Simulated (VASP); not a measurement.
Here is a VASP 6.6.1 calculation.

Contents of INCAR:

```
ALGO = Normal
EDIFF = 1E-6
ENCUT = 520
GGA = PE
ISIF = 2
ISMEAR = 0
LASPH = True
LCHARG = False
LREAL = False
LWAVE = False
NBANDS = 22
NELM = 100
PREC = Accurate
SIGMA = 0.01
```

KPOINTS

```
k-points
0
Gamma
  6 6 4
```

Contents of POSCAR:

```
NaCl
1.0
    3.9155025452      0.0000000000      0.0000000000
   -1.9577512726      3.3909246727      0.0000000000
    0.0000000000      0.0000000000      6.7697376512
Na Cl
2 2
Direct
    0.0000000000      0.0000000000      0.0000000000
    0.0000000000      0.0000000000      0.5000000000
    0.3333333333      0.6666666667      0.2500000000
    0.6666666667      0.3333333333      0.7500000000
```

Potentials or basis: VASP PAW PBE potentials, release 64 (Na_pv, Cl).

Command:

```console
$ cat potpaw_PBE.64/Na_pv/POTCAR potpaw_PBE.64/Cl/POTCAR > POTCAR
$ mpirun -np 1 vasp_std > vasp.out
```

Task: Predict the band gap on the k mesh.

Result: 5.01 eV.

Task: Estimate the pressure.

Result: 0.8 GPa.

Stress tensor (GPa, compression positive):
```
0.73 0.00 0.00
0.00 0.73 0.00
0.00 0.00 0.82
```

A k mesh can miss the band edges.

Time and hardware: the PBE single point behind this (4 atoms in its input) took 13 s of wall time on one MPI rank of Intel Xeon 6975P-C (Granite Rapids). The host was shared with other jobs.
